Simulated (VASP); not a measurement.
Fe, 1 atom in the cell. It takes space group I4/mmm (No. 139, tetragonal). Conventional cell: a = 2.540 Å, b = 2.540 Å, c = 3.425 Å, α = 90.00°, β = 90.00°, γ = 90.00°. Fe (site symmetry 4/mmm) has 18 Fe at 2.48 to 3.59 Å within 3.6 Å. 

```yaml
Program: VASP 6.6.1
Task: single point
Functional: PBE
Potentials_or_basis: VASP PAW PBE potentials, release 64 (Fe_sv)
Cutoff: 690 eV
k_mesh: 12 × 12 × 12
Occupations: gaussian, width 0.15 eV
Spin: collinear spin, ferromagnetic start
Starting_moments: "[2.44] μB"
Dipole_correction: no
Further_INCAR_settings: ALGO = Normal; EDIFF = 1e-06; NBANDS = 18
```

Potentials or basis: VASP PAW PBE potentials, release 64 (Fe_sv).

Launch:

```console
$ cat potpaw_PBE.64/Fe_sv/POTCAR > POTCAR
$ mpirun -np 1 vasp_std > vasp.out
```

Hardware: 1 thread of Intel(R) Xeon(R) 6975P-C (Granite Rapids), with other jobs on the host.

Question: How long does it take, and how much memory?

Answer: Wall time 77 s on 1 thread of Intel(R) Xeon(R) 6975P-C (Granite Rapids), on a shared host, peak memory 0.2 GiB. Counts: scf iterations 14, k points 163.
